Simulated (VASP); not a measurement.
# Al16H in VASP: single point with LDA

Aim: the single point of Al16H with LDA.

All numbers are computed with VASP 6.6.1; they aren't measurements. Logs are shortened: lines on timing, memory, paths and dates and some standing lists are left out, and cuts for length are marked.

**1. The cell of the first run**

The cell holds a slab with vacuum, 17 atoms: a = 8.100 Å, b = 5.728 Å, c = 17.296 Å, α = 90.00°, β = 90.00°, γ = 90.00°.

**2. Single point, LDA**

The input, INCAR:

```
PREC = Accurate
ENCUT = 400
EDIFF = 1E-6
ISMEAR = 0
SIGMA = 0.15
LREAL = F
LASPH = T
NELM = 120
ALGO = Normal
ISIF = 2
LWAVE = F
LCHARG = F
NBANDS = 38
GGA_COMPAT = F
NELMDL = -8
```

The input, KPOINTS:

```
Automatic mesh
0
Gamma
  1 1 1
```

The input, POSCAR:

```
Al16H
1.0
    8.1000000000      0.0000000000      0.0000000000
    0.0000000000      5.7275650000      0.0000000000
    0.0000000000      0.0000000000     17.2956740000
Al H
16 1
Direct
    0.2500000000      0.2499999564      0.0578179260
    0.7500000000      0.2499999564      0.0578179260
    0.2500000000      0.7500000436      0.0578179260
    0.7500000000      0.7500000436      0.0578179260
   -0.0004393827      0.0000446961      0.0847602123
    0.5022693827      0.0000295064      0.1172559682
    0.0019951852      0.5000281970      0.0997030240
    0.5021309877      0.5000343078      0.1114533033
    0.3436809877      0.2553121615      0.2299753106
    0.8209029630      0.2430596597      0.2101275729
    0.3436120988      0.7449944261      0.2299265701
    0.8210082716      0.7573831113      0.2101112105
    0.0846303704      0.0001072009      0.2366203826
    0.5912748148      0.0001319933      0.2813051402
    0.0763438272      0.5000538623      0.2554003388
    0.5957850617      0.5003211662      0.2785031679
    0.0466195062      0.4986990108      0.3481545732
```

Potentials or basis: VASP PAW LDA potentials, release 64 (Al, H).

Started as:

```console
cat potpaw_LDA.64/Al/POTCAR potpaw_LDA.64/H/POTCAR > POTCAR
mpirun -np 1 vasp_gam > vasp.out
```

OUTCAR:

```text
PREC = Accurate
   ENCUT = 400
   EDIFF = 1E-6
   ISMEAR = 0
   LREAL = F
   LASPH = T
   NELM = 120
   ISIF = 2
   NELMDL = -8

 ion  position               nearest neighbor table
   1  0.250  0.250  0.058-   5 2.53   7 2.57   8 2.66   6 2.70   3 2.86   3 2.86   9 3.07
   2  0.750  0.250  0.058-   5 2.52   7 2.60   8 2.63   6 2.67  10 2.70   4 2.86   4 2.86
   3  0.250  0.750  0.058-   5 2.53   7 2.57   8 2.66   6 2.70   1 2.86   1 2.86  11 3.07
   4  0.750  0.750  0.058-   5 2.52   7 2.60   8 2.63   6 2.67  12 2.70   2 2.86   2 2.86
   5  1.000  0.000  0.085-   2 2.52   4 2.52   1 2.53   3 2.53  13 2.72   7 2.88   7 2.88  12 2.95
                            10 2.96
   6  0.502  0.000  0.117-   2 2.67   4 2.67   1 2.70   3 2.70  11 2.75   9 2.75   8 2.87   8 2.87
                            14 2.93  12 3.34  10 3.34
   7  0.002  0.500  0.100-   3 2.57   1 2.57   4 2.60   2 2.60  15 2.76  10 2.82  12 2.82   5 2.88
                             5 2.88
   8  0.502  0.500  0.111-   4 2.63   2 2.63   3 2.66   1 2.66   9 2.80  11 2.80   6 2.87   6 2.87
                            16 2.99
   9  0.344  0.255  0.230-  13 2.56  16 2.62  15 2.62  14 2.64   6 2.75   8 2.80  11 2.80  11 2.92
                             1 3.07
  10  0.821  0.243  0.210-  13 2.59  16 2.63  14 2.63  15 2.66   2 2.70  12 2.78   7 2.82  12 2.95
                             5 2.96   6 3.34
  11  0.344  0.745  0.230-  13 2.56  16 2.62  15 2.62  14 2.64   6 2.75   8 2.80   9 2.80   9 2.92
                             3 3.07
  12  0.821  0.757  0.210-  13 2.59  16 2.63  14 2.63  15 2.66   4 2.70  10 2.78   7 2.82  10 2.95
                             5 2.95   6 3.34
  13  0.085  0.000  0.237-  11 2.56   9 2.56  12 2.59  10 2.59   5 2.72  15 2.88  15 2.88
  14  0.591  0.000  0.281-  10 2.63  12 2.63   9 2.64  11 2.64  16 2.86  16 2.87   6 2.93
  15  0.076  0.500  0.255-  17 1.62   9 2.62  11 2.62  10 2.66  12 2.66   7 2.76  13 2.88  13 2.88

  16  0.596  0.500  0.279-  11 2.62   9 2.62  10 2.63  12 2.63  14 2.86  14 2.87   8 2.99
  17  0.047  0.499  0.348-  15 1.62

  LATTYP: Found a simple orthorhombic cell.
 ALAT       =     5.7275650000
 B/A-ratio  =     1.4142135445
 C/A-ratio  =     3.0197254854

  Lattice vectors:

 A1 = (   0.0000000000,  -5.7275650000,   0.0000000000)
 A2 = (   8.1000000000,   0.0000000000,   0.0000000000)
 A3 = (   0.0000000000,   0.0000000000,  17.2956740000)

Analysis of symmetry for initial positions (statically):
=====================================================================
 Subroutine PRICEL returns:
 Original cell was already a primitive cell.

 Routine SETGRP: Setting up the symmetry group for a
 simple orthorhombic supercell.

 Subroutine GETGRP returns: Found  1 space group operations
 (whereof  1 operations were pure point group operations)
 out of a pool of  8 trial point group operations.

The static configuration has the point symmetry C_1 .

Analysis of symmetry for dynamics (positions and initial velocities):
=====================================================================
 Subroutine PRICEL returns:
 Original cell was already a primitive cell.

 Routine SETGRP: Setting up the symmetry group for a
 simple orthorhombic supercell.

 Subroutine GETGRP returns: Found  1 space group operations
 (whereof  1 operations were pure point group operations)
 out of a pool of  8 trial point group operations.

The dynamic configuration has the point symmetry C_1 .

 Subroutine INISYM returns: Found  1 space group operations
 (whereof  1 operations are pure point group operations),
 and found     1 'primitive' translations

----------------------------------------------------------------------------------------

                                     Primitive cell

  volume of cell :     802.4030

  direct lattice vectors                    reciprocal lattice vectors
     8.100000000  0.000000000  0.000000000     0.123456790  0.000000000  0.000000000
     0.000000000  5.727565000  0.000000000     0.000000000  0.174594265  0.000000000
     0.000000000  0.000000000 17.295674000     0.000000000  0.000000000  0.057817926

  length of vectors
     8.100000000  5.727565000 17.295674000     0.123456790  0.174594265  0.057817926

  position of ions in fractional coordinates (direct lattice)
     0.250000000  0.249999956  0.057817926
     0.750000000  0.249999956  0.057817926
     0.250000000  0.750000044  0.057817926
     0.750000000  0.750000044  0.057817926
     0.999560617  0.000044696  0.084760212
     0.502269383  0.000029506  0.117255968
[... 9 lines left out ...]
     0.595785062  0.500321166  0.278503168
     0.046619506  0.498699011  0.348154573

  ion indices of the primitive-cell ions
   primitive index   ion index
                 1           1
                 2           2
                 3           3
                 4           4
                 5           5
                 6           6
[... 9 lines left out ...]
                16          16
                17          17

----------------------------------------------------------------------------------------

 KPOINTS: Automatic mesh

Automatic generation of k-mesh.
 Grid dimensions read from file:
 generate k-points for:    1    1    1

 Generating k-lattice:

  Cartesian coordinates                     Fractional coordinates (reciprocal lattice)
     0.123456790  0.000000000  0.000000000     1.000000000  0.000000000  0.000000000
     0.000000000  0.174594265  0.000000000     0.000000000  1.000000000  0.000000000
     0.000000000  0.000000000  0.057817926     0.000000000  0.000000000  1.000000000

  Length of vectors
     0.123456790  0.174594265  0.057817926

  Shift w.r.t. Gamma in fractional coordinates (k-lattice)
     0.000000000  0.000000000  0.000000000

 Subroutine IBZKPT returns following result:
 ===========================================

 Found      1 irreducible k-points:

 Following reciprocal coordinates:
            Coordinates               Weight
  0.000000  0.000000  0.000000      1.000000
   k-points           NKPTS =      1   k-points in BZ     NKDIM =      1   number of bands    NBANDS=     38
   number of dos      NEDOS =    301   number of ions     NIONS =     17
   total plane-waves  NPLWV = 259200
   dimension x,y,z NGX =    54 NGY =   40 NGZ =  120
   dimension x,y,z NGXF=   108 NGYF=   80 NGZF=  240
   ions per type =              16   1
   NGX,Y,Z   is equivalent  to a cutoff of  11.08, 11.61, 11.53 a.u.
   NGXF,Y,Z  is equivalent  to a cutoff of  22.17, 23.22, 23.07 a.u.
 SYSTEM =  unknown system
   PREC   = accura    normal or accurate (medium, high low for compatibility)
   ISTART =      0    job   : 0-new  1-cont  2-samecut
   ICHARG =      2    charge: 1-file 2-atom 10-const
   ISPIN  =      1    spin polarized calculation?
   LNONCOLLINEAR =      F non collinear calculations
   LSORBIT =      F    spin-orbit coupling
   LASPH  =      T    aspherical Exc in radial PAW
   ENCUT  =  400.0 eV  29.40 Ry    5.42 a.u.  13.21  9.34 28.20*2*pi/ulx,y,z
   NELM   =    120;   NELMIN=  2; NELMDL= -8     # of ELM steps
   EDIFF  = 0.1E-05   stopping-criterion for ELM
   LREAL  =      F    real-space projection
   EDIFFG = 0.1E-04   stopping-criterion for IOM
   NSW    =      0    number of steps for IOM
   IBRION =     -1    ionic relax: 0-MD 1-quasi-New 2-CG
   NFREE  =      0    steps in history (QN), initial steepest desc. (CG)
   ISIF   =      2    stress and relaxation
   ISYM   =      2    0-nonsym 1-usesym 2-fastsym
   POTIM  = 0.5000    time-step for ionic-motion
   TEBEG  =    0.0;   TEEND  =   0.0 temperature during run
   PSTRESS=    0.0 pullay stress
   NELECT =      49.0000    total number of electrons
   NUPDOWN=      -1.0000    fix difference up-down
   EMIN   =  10.00;   EMAX   =-10.00  energy-range for DOS
   EFERMI =   0.00;   METHOD = LEGACY
   ISMEAR =     0;   SIGMA  =   0.15  broadening in eV -4-tet -1-fermi 0-gaus
   EFERMI_NEDOS =   21; number of points for ismear=-14 and -15
   IALGO  =     38    algorithm
   IMIX   =      4    mixing-type and parameters
     AMIX     =   0.40;   BMIX     =  1.00
     AMIX_MAG =   1.60;   BMIX_MAG =  1.00
  volume/ion in A,a.u.               =      47.20       318.52
  Fermi-wavevector in a.u.,A,eV,Ry     =   0.644678  1.218264  5.654709  0.415609
  Thomas-Fermi vector in A             =   1.712085
   LORBIT       =      0    0 simple, 1 ext, 2 COOP (PROOUT), +10 PAW based schemes
   GGA     = CA    functional components
   LHFCALC =     F    Hartree Fock is set to
   AEXX    =    0.0000 exact exchange contribution
   IVDW    =     0    specifies the selected vdW correction
   LEPSILON=     F    determine dielectric tensor
   LRPA    =     F    only Hartree local field effects (RPA)
 non-spin polarized calculation
 Gauss-broadening in eV      SIGMA  =   0.15
  energy-cutoff  :      400.00
  volume of cell :      802.40
 maximum number of plane-waves:      7285
 NGX is ok and might be reduce to    54

 number of electron      49.0000000 magnetization

 Free energy of the ion-electron system (eV)
  ---------------------------------------------------
  ext. energy  EPLUGINS =         0.00000000
  ---------------------------------------------------
  free energy    TOTEN  =       -67.08870942 eV

  energy without entropy =      -66.99886695  energy(sigma->0) =      -67.04378819

 E-fermi :  -0.3191     XC(G=0):  -4.4903

 val. band max:       -1.2723955618   @ k =   0.0000   0.0000   0.0000
 cond. band min:      -0.3166796088   @ k =   0.0000   0.0000   0.0000
 fundamental gap:      0.9557159530
 Fermi energy:        -0.3191151643

 k-point     1 :       0.0000    0.0000    0.0000
  band No.  band energies     occupation
      1     -10.5348      2.00000
      2      -8.6643      2.00000
      3      -8.2388      2.00000
      4      -8.0668      2.00000
      5      -6.3497      2.00000
      6      -6.1469      2.00000
[... 28 lines left out ...]
     35       2.0046      0.00000
     36       2.3264      0.00000
 [bands above 36 left out]

------------------------ aborting loop because EDIFF is reached ----------------------------------------

  FORCE on cell =-STRESS in cart. coord.  units (eV):
  Direction    XX          YY          ZZ          XY          YZ          ZX
  --------------------------------------------------------------------------------------
  -------------------------------------------------------------------------------------
  Total        8.0807490     14.6240313      0.5630345     -0.0022779      0.0088360      0.6047146
  in kB       16.1350258     29.2001549      1.1242245     -0.0045484      0.0176431      1.2074482
  external PRESSURE =      15.4864684 kB  Pullay stress =       0.0000000 kB

 VOLUME and BASIS-vectors are now :
 -----------------------------------------------------------------------------
  energy-cutoff  :      400.00
  volume of cell :      802.40
      direct lattice vectors                 reciprocal lattice vectors
     8.100000000  0.000000000  0.000000000     0.123456790  0.000000000  0.000000000
     0.000000000  5.727565000  0.000000000     0.000000000  0.174594265  0.000000000
     0.000000000  0.000000000 17.295674000     0.000000000  0.000000000  0.057817926

 POSITION                                       TOTAL-FORCE (eV/Angst)
 -----------------------------------------------------------------------------------
      2.02500      1.43189      1.00000         0.234192      0.039516      0.217035
      6.07500      1.43189      1.00000        -0.342112      0.334322     -0.279560
      2.02500      4.29567      1.00000         0.231834     -0.037076      0.217013
      6.07500      4.29567      1.00000        -0.340794     -0.332308     -0.276239
      8.09644      0.00026      1.46599        -0.003220     -0.003598     -0.032442
      4.06838      0.00017      2.02802         0.000906     -0.000012     -0.006793
[... 9 lines left out ...]
      4.82586      2.86562      4.81690         0.040738     -0.000253      0.028017
      0.37762      2.85633      6.02157        -0.006245      0.003010      0.007970
 -----------------------------------------------------------------------------------
    total drift:                                0.000155      0.000025      0.000045

  FREE ENERGIE OF THE ION-ELECTRON SYSTEM (eV)
  ---------------------------------------------------
  free  energy   TOTEN  =       -67.0887094241 eV

  energy  without entropy=      -66.9988669544  energy(sigma->0) =      -67.04378819
```

It took 43 s on 1 thread of Intel Xeon 8481C, shared host; peak memory 0.39 GiB.

What came out:

| Item | Value |
| --- | --- |
| Free energy | -67.0887 eV |
| Largest force | 0.554 eV/Å |
| Band gap on the k mesh | zero (an odd number of electrons rules out a gap without spin polarisation) |

Forces on the atoms (eV/Å):
```
Al   0.234  0.040  0.217
Al  -0.342  0.334 -0.280
Al   0.232 -0.037  0.217
Al  -0.341 -0.332 -0.276
Al  -0.003 -0.004 -0.032
Al   0.001  0.000 -0.007
Al   0.033 -0.002  0.000
Al   0.024 -0.002 -0.042
Al   0.015 -0.019  0.006
Al   0.000 -0.010  0.014
Al   0.015  0.018  0.009
Al  -0.002  0.009  0.016
Al   0.029  0.000  0.034
Al   0.042 -0.001  0.065
Al   0.029  0.002  0.024
Al   0.041  0.000  0.028
H   -0.006  0.003  0.008
```

Levels at points of the mesh, in eV from the Fermi level:
```
           k point  band 20  band 21  band 22  band 23  band 24  band 25  band 26  band 27  band 28  band 29
(0.00, 0.00, 0.00)    -1.76    -1.56    -1.25    -0.99    -0.95     0.00     0.25     0.66     0.89     1.34
```

Caveat: the k points lie up to 1.10 Å⁻¹ apart, too coarse for converged energies and pressures of a metal; there is no dipole correction, which matters where the two faces differ.

The gap in the log of VASP goes by the Fermi energy; the results here count the filled bands.